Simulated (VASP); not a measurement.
# Be2Cd2S (Pmmm) in VASP: further runs

Be2Cd2S is run at these levels: PBE; tasks: single point, relaxation of cell and atoms.

Program: VASP 6.6.1. These are calculated values, not measurements. Logs are shortened: lines on timing, memory, paths and dates and some standing lists are left out, and cuts for length are marked.

### 1 The cell of the first run

It takes space group Pmmm (No. 47, orthorhombic). Conventional cell: a = 3.158 Å, b = 4.955 Å, c = 6.992 Å, α = 90.00°, β = 90.00°, γ = 90.00°. Within 2.9 Å of Be (site symmetry m2m) lie 2 Be at 2.09 to 2.87 Å and 2 S at 2.13 Å and 4 Cd at 2.83 Å. Cd (site symmetry mm2) has 3 Cd at 2.79 to 3.16 Å and 4 Be at 2.83 Å and 2 S at 3.25 Å within 3.7 Å. S (site symmetry mmm) has 4 Be at 2.13 Å within 2.8 Å.

The cell was generated, and may not be a known phase.

### 2 Single point, PBE

INCAR

```
SYSTEM = Be2Cd2S
ALGO = Normal
EDIFF = 1E-6
ENCUT = 520
GGA = PE
ISIF = 2
ISMEAR = 0
LASPH = .True.
LCHARG = .True.
LELF = .True.
LREAL = .False.
LVHAR = .True.
LWAVE = .False.
NBANDS = 25
NELM = 80
PREC = Accurate
SIGMA = 0.1
```

KPOINTS

```
k-points
0
Gamma
  12 8 6
  0 0 0
```

POSCAR

```
Be2Cd2S
1.0
    3.1580484167      0.0000000000      0.0000000000
    0.0000000000      4.9551539211      0.0000000000
    0.0000000000      0.0000000000      6.9924692521
Be Cd S
2 2 1
Direct
    0.0000000000      0.2107715214      0.0000000000
    0.0000000000      0.7892284786      0.0000000000
    0.5000000000      0.0000000000      0.3007551302
    0.5000000000      0.0000000000      0.6992448698
    0.5000000000      0.5000000000      0.0000000000
```

Potentials or basis: VASP PAW PBE potentials, release 64 (Be, Cd, S).

Run with:

```
$ cat potpaw_PBE.64/Be/POTCAR potpaw_PBE.64/Cd/POTCAR potpaw_PBE.64/S/POTCAR > POTCAR
$ mpirun -np 1 vasp_std > vasp.out
```

OUTCAR:

```text
SYSTEM = Be2Cd2S
   EDIFF = 1E-6
   ENCUT = 520
   GGA = PE
   ISIF = 2
   ISMEAR = 0
   LASPH = .True.
   LREAL = .False.
   NELM = 80
   PREC = Accurate

 ion  position               nearest neighbor table
   1  0.000  0.211  0.000-   2 2.09   5 2.13   5 2.13   3 2.83   3 2.83   4 2.83   4 2.83
   2  0.000  0.789  0.000-   1 2.09   5 2.13   5 2.13   3 2.83   3 2.83   4 2.83   4 2.83
   3  0.500  0.000  0.301-   4 2.79   2 2.83   1 2.83   1 2.83   2 2.83   5 3.25   5 3.25
   4  0.500  0.000  0.699-   3 2.79   2 2.83   1 2.83   1 2.83   2 2.83   5 3.25   5 3.25
   5  0.500  0.500  0.000-   1 2.13   2 2.13   1 2.13   2 2.13   3 3.25   4 3.25   3 3.25   4 3.25

  LATTYP: Found a simple orthorhombic cell.
 ALAT       =     3.1580484167
 B/A-ratio  =     1.5690557165
 C/A-ratio  =     2.2141741764

  Lattice vectors:

 A1 = (   3.1580484167,   0.0000000000,   0.0000000000)
 A2 = (   0.0000000000,   4.9551539211,   0.0000000000)
 A3 = (   0.0000000000,   0.0000000000,   6.9924692521)

Analysis of symmetry for initial positions (statically):
=====================================================================
 Subroutine PRICEL returns:
 Original cell was already a primitive cell.

 Routine SETGRP: Setting up the symmetry group for a
 simple orthorhombic supercell.

 Subroutine GETGRP returns: Found  8 space group operations
 (whereof  8 operations were pure point group operations)
 out of a pool of  8 trial point group operations.

The static configuration has the point symmetry D_2h.

Analysis of symmetry for dynamics (positions and initial velocities):
=====================================================================
 Subroutine PRICEL returns:
 Original cell was already a primitive cell.

 Routine SETGRP: Setting up the symmetry group for a
 simple orthorhombic supercell.

 Subroutine GETGRP returns: Found  8 space group operations
 (whereof  8 operations were pure point group operations)
 out of a pool of  8 trial point group operations.

The dynamic configuration has the point symmetry D_2h.

 Subroutine INISYM returns: Found  8 space group operations
 (whereof  8 operations are pure point group operations),
 and found     1 'primitive' translations

----------------------------------------------------------------------------------------

                                     Primitive cell

  volume of cell :     109.4225

  direct lattice vectors                    reciprocal lattice vectors
     3.158048417  0.000000000  0.000000000     0.316651257  0.000000000  0.000000000
     0.000000000  4.955153921  0.000000000     0.000000000  0.201810078  0.000000000
     0.000000000  0.000000000  6.992469252     0.000000000  0.000000000  0.143010997

  length of vectors
     3.158048417  4.955153921  6.992469252     0.316651257  0.201810078  0.143010997

  position of ions in fractional coordinates (direct lattice)
     0.000000000  0.210771521  0.000000000
     0.000000000  0.789228479  0.000000000
     0.500000000  0.000000000  0.300755130
     0.500000000  0.000000000  0.699244870
     0.500000000  0.500000000  0.000000000

  ion indices of the primitive-cell ions
   primitive index   ion index
                 1           1
                 2           2
                 3           3
                 4           4
                 5           5

----------------------------------------------------------------------------------------

 KPOINTS: k-points

Automatic generation of k-mesh.
 Grid dimensions read from file:
 generate k-points for:   12    8    6

 Generating k-lattice:

  Cartesian coordinates                     Fractional coordinates (reciprocal lattice)
     0.026387605  0.000000000  0.000000000     0.083333333  0.000000000  0.000000000
     0.000000000  0.025226260  0.000000000     0.000000000  0.125000000  0.000000000
     0.000000000  0.000000000  0.023835166     0.000000000  0.000000000  0.166666667

  Length of vectors
     0.026387605  0.025226260  0.023835166

  Shift w.r.t. Gamma in fractional coordinates (k-lattice)
     0.000000000  0.000000000  0.000000000

 Subroutine IBZKPT returns following result:
 ===========================================

 Found    140 irreducible k-points:

 Following reciprocal coordinates:
            Coordinates               Weight
  0.000000  0.000000  0.000000      1.000000
  0.083333  0.000000  0.000000      2.000000
  0.166667  0.000000  0.000000      2.000000
  0.250000  0.000000  0.000000      2.000000
  0.333333  0.000000  0.000000      2.000000
  0.416667  0.000000  0.000000      2.000000
[... 16 lines left out ...]
  0.083333  0.375000  0.000000      4.000000
  0.166667  0.375000  0.000000      4.000000
 [... further k-points ...]
   k-points           NKPTS =    140   k-points in BZ     NKDIM =    140   number of bands    NBANDS=     25
   number of dos      NEDOS =    301   number of ions     NIONS =      5
   total plane-waves  NPLWV =  51840
   dimension x,y,z NGX =    24 NGY =   40 NGZ =   54
   dimension x,y,z NGXF=    48 NGYF=   80 NGZF=  108
   ions per type =               2   2   1
   NGX,Y,Z   is equivalent  to a cutoff of  12.63, 13.42, 12.84 a.u.
   NGXF,Y,Z  is equivalent  to a cutoff of  25.27, 26.84, 25.68 a.u.
 SYSTEM =  Be2Cd2S
   PREC   = accura    normal or accurate (medium, high low for compatibility)
   ISTART =      0    job   : 0-new  1-cont  2-samecut
   ICHARG =      2    charge: 1-file 2-atom 10-const
   ISPIN  =      1    spin polarized calculation?
   LNONCOLLINEAR =      F non collinear calculations
   LSORBIT =      F    spin-orbit coupling
   LASPH  =      T    aspherical Exc in radial PAW
   ENCUT  =  520.0 eV  38.22 Ry    6.18 a.u.   5.87  9.21 13.00*2*pi/ulx,y,z
   NELM   =     80;   NELMIN=  2; NELMDL= -5     # of ELM steps
   EDIFF  = 0.1E-05   stopping-criterion for ELM
   LREAL  =      F    real-space projection
   EDIFFG = 0.1E-04   stopping-criterion for IOM
   NSW    =      0    number of steps for IOM
   IBRION =     -1    ionic relax: 0-MD 1-quasi-New 2-CG
   NFREE  =      0    steps in history (QN), initial steepest desc. (CG)
   ISIF   =      2    stress and relaxation
   ISYM   =      2    0-nonsym 1-usesym 2-fastsym
   POTIM  = 0.5000    time-step for ionic-motion
   TEBEG  =    0.0;   TEEND  =   0.0 temperature during run
   PSTRESS=    0.0 pullay stress
   NELECT =      34.0000    total number of electrons
   NUPDOWN=      -1.0000    fix difference up-down
   EMIN   =  10.00;   EMAX   =-10.00  energy-range for DOS
   EFERMI =   0.00;   METHOD = LEGACY
   ISMEAR =     0;   SIGMA  =   0.10  broadening in eV -4-tet -1-fermi 0-gaus
   EFERMI_NEDOS =   21; number of points for ismear=-14 and -15
   IALGO  =     38    algorithm
   IMIX   =      4    mixing-type and parameters
     AMIX     =   0.40;   BMIX     =  1.00
     AMIX_MAG =   1.60;   BMIX_MAG =  1.00
  volume/ion in A,a.u.               =      21.88       147.68
  Fermi-wavevector in a.u.,A,eV,Ry     =   1.108832  2.095388 16.728469  1.229508
  Thomas-Fermi vector in A             =   2.245364
   LORBIT       =      0    0 simple, 1 ext, 2 COOP (PROOUT), +10 PAW based schemes
   GGA     = PE    functional components
   LHFCALC =     F    Hartree Fock is set to
   AEXX    =    0.0000 exact exchange contribution
   IVDW    =     0    specifies the selected vdW correction
   LEPSILON=     F    determine dielectric tensor
   LRPA    =     F    only Hartree local field effects (RPA)
 non-spin polarized calculation
 Gauss-broadening in eV      SIGMA  =   0.10
  energy-cutoff  :      520.00
  volume of cell :      109.42
 maximum number of plane-waves:      2978
 NGX is ok and might be reduce to    24

 number of electron      34.0000014 magnetization

 Free energy of the ion-electron system (eV)
  ---------------------------------------------------
  ext. energy  EPLUGINS =         0.00000000
  ---------------------------------------------------
  free energy    TOTEN  =       -12.63446358 eV

  energy without entropy =      -12.62826197  energy(sigma->0) =      -12.63136278

 E-fermi :   2.4330     XC(G=0):  -8.7640

 val. band max:        2.4184021668   @ k =   0.4167   0.3750   0.5000
 cond. band min:       2.4347672252   @ k =   0.5000   0.0000   0.0000
 fundamental gap:      0.0163650584
 Fermi energy:         2.4330273746

 k-point     1 :       0.0000    0.0000    0.0000
  band No.  band energies     occupation
      1     -12.7929      2.00000
      2      -6.8492      2.00000
      3      -6.6496      2.00000
      4      -6.6484      2.00000
      5      -6.5670      2.00000
      6      -6.2033      2.00000
[... 17 lines left out ...]
     24       8.6291      0.00000
     25       8.8917      0.00000

 k-point     2 :       0.0833    0.0000    0.0000
  band No.  band energies     occupation
      1     -12.7299      2.00000
      2      -6.8349      2.00000
      3      -6.6407      2.00000
      4      -6.6030      2.00000
      5      -6.5176      2.00000
      6      -6.2471      2.00000
[... 17 lines left out ...]
     24       7.7860      0.00000
     25       8.8577      0.00000

 k-point     3 :       0.1667    0.0000    0.0000
  band No.  band energies     occupation
      1     -12.5477      2.00000
      2      -6.8025      2.00000
      3      -6.6196      2.00000
      4      -6.4767      2.00000
      5      -6.3887      2.00000
      6      -6.3569      2.00000
[... 552 lines left out ...]
 k-point    23 :       0.0833    0.3750    0.0000
  band No.  band energies     occupation
      1     -12.6759      2.00000
      2      -6.9269      2.00000
      3      -6.6071      2.00000
      4      -6.5115      2.00000
      5      -6.4898      2.00000
      6      -6.2487      2.00000
[... 17 lines left out ...]
     24       8.6191      0.00000
     25       9.7049      0.00000

 k-point    24 :       0.1667    0.3750    0.0000
  band No.  band energies     occupation
      1     -12.4929      2.00000
      2      -6.8931      2.00000
      3      -6.4798      2.00000
      4      -6.4655      2.00000
      5      -6.3780      2.00000
      6      -6.3611      2.00000
[... 17 lines left out ...]
     24       8.5162      0.00000
     25       9.3156      0.00000

 [... further k-points ...]

------------------------ aborting loop because EDIFF is reached ----------------------------------------

  FORCE on cell =-STRESS in cart. coord.  units (eV):
  Direction    XX          YY          ZZ          XY          YZ          ZX
  --------------------------------------------------------------------------------------
  -------------------------------------------------------------------------------------
  Total        0.0613100      0.0502367      0.0969389      0.0000000      0.0000000      0.0000000
  in kB        0.8977089      0.7355721      1.4193914      0.0000000      0.0000000      0.0000000
  external PRESSURE =       1.0175575 kB  Pullay stress =       0.0000000 kB

 VOLUME and BASIS-vectors are now :
 -----------------------------------------------------------------------------
  energy-cutoff  :      520.00
  volume of cell :      109.42
      direct lattice vectors                 reciprocal lattice vectors
     3.158048417  0.000000000  0.000000000     0.316651257  0.000000000  0.000000000
     0.000000000  4.955153921  0.000000000     0.000000000  0.201810078  0.000000000
     0.000000000  0.000000000  6.992469252     0.000000000  0.000000000  0.143010997

 POSITION                                       TOTAL-FORCE (eV/Angst)
 -----------------------------------------------------------------------------------
      0.00000      1.04441      0.00000        -0.000000      0.001706      0.000000
      0.00000      3.91075      0.00000        -0.000000     -0.001706      0.000000
      1.57902      0.00000      2.10302         0.000000      0.000000     -0.009705
      1.57902      0.00000      4.88945         0.000000      0.000000      0.009705
      1.57902      2.47758      0.00000         0.000000      0.000000      0.000000
 -----------------------------------------------------------------------------------
    total drift:                                0.000000     -0.000000     -0.000000

  FREE ENERGIE OF THE ION-ELECTRON SYSTEM (eV)
  ---------------------------------------------------
  free  energy   TOTEN  =       -12.6344635848 eV

  energy  without entropy=      -12.6282619683  energy(sigma->0) =      -12.63136278
```

Run time: 9.8 min. Hardware: 1 thread of Intel Xeon 8259CL, shared host; peak memory 0.47 GiB.

What came out:

| Item | Value |
| --- | --- |
| Free energy | -12.6345 eV |
| Pressure | 0.1 GPa |
| Largest force | 0.010 eV/Å |
| Band gap on the k mesh | zero (bands 17 and 18 overlap by 1.79 eV) |

Forces on the atoms (eV/Å):
```
Be   0.000  0.002  0.000
Be   0.000 -0.002  0.000
Cd   0.000  0.000 -0.010
Cd   0.000  0.000  0.010
S    0.000  0.000  0.000
```

### 3 Relaxation of cell and atoms, PBE

This run uses another cell than the first one, of 20.40 Å³/atom.

INCAR

```
PREC = Accurate
ENCUT = 600
EDIFF = 1E-6
ISMEAR = 0
SIGMA = 0.1
LREAL = False
LASPH = True
NELM = 100
ALGO = Normal
ISIF = 3
LWAVE = False
LCHARG = False
GGA = PE
IBRION = 2
NSW = 90
EDIFFG = -0.04
```

KPOINTS

```
regular mesh
0
Gamma
  6 4 4
```

POSCAR

```
Be2Cd2S
1.0
    3.3062641500      0.0000000000      0.0000000000
    0.0000000000      4.8168278600      0.0000000000
    0.0000000000      0.0000000000      6.4062963000
Be Cd S
2 2 1
Direct
    0.0000000000      0.0000000000      0.8724896700
    0.0000000000      0.0000000000      0.1275103300
    0.5000000000      0.7555807100      0.0000000000
    0.5000000000      0.2444192900      0.0000000000
    0.5000000000      0.0000000000      0.5000000000
```

Potentials or basis: VASP PAW PBE potentials, release 64 (Be, Cd, S).

Run with:

```
$ cat potpaw_PBE.64/Be/POTCAR potpaw_PBE.64/Cd/POTCAR potpaw_PBE.64/S/POTCAR > POTCAR
$ mpirun -np 1 vasp_std > vasp.out
```

It took 36 min on 1 thread of Intel Xeon 8259CL, shared host; peak memory 0.31 GiB.

Results (log left out):

* Free energy: -12.6002 eV
* Relaxed volume: 21.99 Å³/atom
* Relaxed cell: a = 3.154 Å, b = 7.047 Å, c = 4.946 Å, α = 90.00°, β = 90.00°, γ = 90.00°
* Space group after relaxing (to 0.1 Å): Pmmm (No. 47)
* Energy gained by relaxing: 1544.4 meV/atom
* Ionic steps: 21
* Pressure after relaxing: 0.0 GPa
* Largest force after relaxing: 0.015 eV/Å
* Band gap on the k mesh: zero (bands 17 and 18 overlap by 1.51 eV)

Forces on the atoms (eV/Å):
```
Be   0.000  0.000  0.008
Be   0.000  0.000 -0.008
Cd   0.000 -0.015  0.000
Cd   0.000  0.015  0.000
S    0.000  0.000  0.000
```

The path:
```
step  energy change (eV)  largest force (eV/Å)  pressure (GPa)  volume (Å³)
   1              0.0000                7.9990           25.01       102.02
   2             -4.0713                3.6420           -5.51       154.99
   3             -4.4646                2.8848           -2.10       131.66
   4             -4.4652                3.3282           -3.83       139.04
   5             -6.3243                0.7289           -6.21       135.94
   6             -6.8359                0.6038           -5.62       132.86
   7             -6.7849                0.9606           -0.47       124.00
   8             -6.9993                0.7541           -3.93       129.60
   9             -7.3205                1.0169           -0.26       116.21
  10             -7.3288                1.0845            0.48       114.17
  11             -7.4791                0.9575            0.05       113.08
  12             -7.6117                0.2525            0.01       109.65
  13             -7.6363                0.4544           -0.26       111.04
  14             -7.6430                0.3052           -0.27       110.66
  15             -7.6935                0.1531            0.15       109.13
  16             -7.6936                0.1757            0.18       109.07
  17             -7.7166                0.0811            0.10       109.30
  18             -7.7168                0.0898            0.10       109.32
  19             -7.7209                0.0754            0.02       109.73
  20             -7.7209                0.0765            0.01       109.79
  21             -7.7219                0.0148           -0.03       109.93
```

Final structure:
```cif
data_structure
_symmetry_space_group_name_H-M 'P 1'
_symmetry_Int_Tables_number 1
_cell_length_a 3.1540
_cell_length_b 7.0474
_cell_length_c 4.9456
_cell_angle_alpha 90.000
_cell_angle_beta 90.000
_cell_angle_gamma 90.000
_cell_volume 109.93
loop_
_atom_site_label
_atom_site_type_symbol
_atom_site_fract_x
_atom_site_fract_y
_atom_site_fract_z
_atom_site_occupancy
Be1 Be 0.00000 0.00000 0.78824 1
Be2 Be 0.00000 0.00000 0.21176 1
Cd1 Cd 0.50000 0.69768 0.00000 1
Cd2 Cd 0.50000 0.30232 0.00000 1
S1 S 0.50000 0.00000 0.50000 1
```

Levels at points of the mesh, in eV from the Fermi level:
| k point | band 14 | band 15 | band 16 | band 17 | band 18 | band 19 | band 20 | band 21 |
| --- | --- | --- | --- | --- | --- | --- | --- | --- |
| (0.00, 0.00, 0.00) | -6.03 | -3.38 | -3.38 | -1.41 | 0.93 | 2.25 | 2.94 | 4.41 |
| (0.50, 0.00, 0.00) | -3.64 | -2.89 | -2.16 | -1.18 | -0.03 | 0.66 | 1.48 | 1.98 |
| (0.00, 0.50, 0.00) | -5.88 | -3.38 | -3.38 | 0.22 | 0.54 | 0.59 | 3.13 | 4.06 |
| (0.50, 0.50, 0.00) | -3.78 | -2.47 | -1.98 | -1.76 | -0.73 | 0.67 | 3.59 | 3.91 |
| (0.00, 0.00, 0.50) | -4.09 | -4.07 | -3.26 | -2.00 | -0.49 | 2.93 | 3.09 | 3.35 |
| (0.50, 0.00, 0.50) | -3.50 | -3.33 | -0.77 | -0.38 | 0.51 | 1.44 | 1.82 | 2.49 |
| (0.00, 0.50, 0.50) | -5.06 | -3.26 | -2.82 | -0.64 | 0.96 | 1.15 | 1.30 | 2.98 |
| (0.50, 0.50, 0.50) | -3.40 | -3.13 | -1.37 | -1.29 | 1.27 | 1.35 | 2.48 | 3.50 |

Caveat: a cell axis changed by over 15 % at a fixed basis, so the end point is rough.

The gap in the log of VASP goes by the Fermi energy; the results here count the filled bands.